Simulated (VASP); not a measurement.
Set up this calculation in VASP 6.6.1, as the native input.

```
Task                   : single point
Functional             : PBE
Potentials or basis    : VASP PAW PBE potentials, release 64 (Ga_d, N)
Cutoff                 : 520 eV
k mesh                 : 12 × 12 × 1
Occupations            : gaussian, width 0.04 eV
Spin                   : no spin polarisation
Dipole correction      : yes
Further INCAR settings : ALGO = Normal; EDIFF = 1e-06; NBANDS = 16; NELMDL = -8
```

The structure of GaN (n.b) lies in POSCAR:

```
GaN
1.0
    3.2765012303      0.0000000000      0.0000000000
   -1.6382506152      2.8375333010      0.0000000000
    0.0000000000      0.0000000000     21.7200000000
Ga N
1 1
Direct
    0.3333333333      0.6666666667      0.6544707821
    0.0000000000      0.0000000000      0.6554469553
```

One way to write it, as run:

INCAR

```
SYSTEM = GaN
PREC     = Accurate       ! precision mode
ENCUT    = 520            ! plane-wave cutoff, eV
EDIFF    = 1E-6           ! SCF threshold, eV
ISMEAR   = 0              ! smearing method
SIGMA    = 0.04           ! smearing width, eV
LREAL    = .FALSE.        ! projectors in reciprocal space
LASPH    = .TRUE.         ! aspherical terms in the spheres
NELM     = 120            ! most SCF steps
ALGO     = Normal         ! electronic algorithm
ISIF     = 2              ! what is computed and relaxed
LWAVE    = .FALSE.        ! write WAVECAR
LCHARG   = .FALSE.        ! write CHGCAR
LDIPOL   = .TRUE.       
IDIPOL   = 3            
DIPOL    = 0.5 0.5 0.655
GGA      = PE             ! functional
NBANDS   = 16             ! bands
GGA_COMPAT= .FALSE.      
NELMDL   = -8
```

KPOINTS

```
regular mesh
0
G
  12 12 1
  0 0 0
```

Potentials or basis: VASP PAW PBE potentials, release 64 (Ga_d, N).

The run is started by

```console
$ cat potpaw_PBE.64/Ga_d/POTCAR potpaw_PBE.64/N/POTCAR > POTCAR
$ mpirun -np 1 vasp_std > vasp.out
```

It gave:

```yaml
Largest_force: 0.079 eV/Å
Band_gap_on_the_k_mesh: 1.78 eV, indirect (least direct gap 2.23 eV)
```

Wall time 74 s on 1 thread of Intel(R) Xeon(R) Platinum 8488C (Sapphire Rapids), with other jobs on the host, peak memory 0.31 GiB.
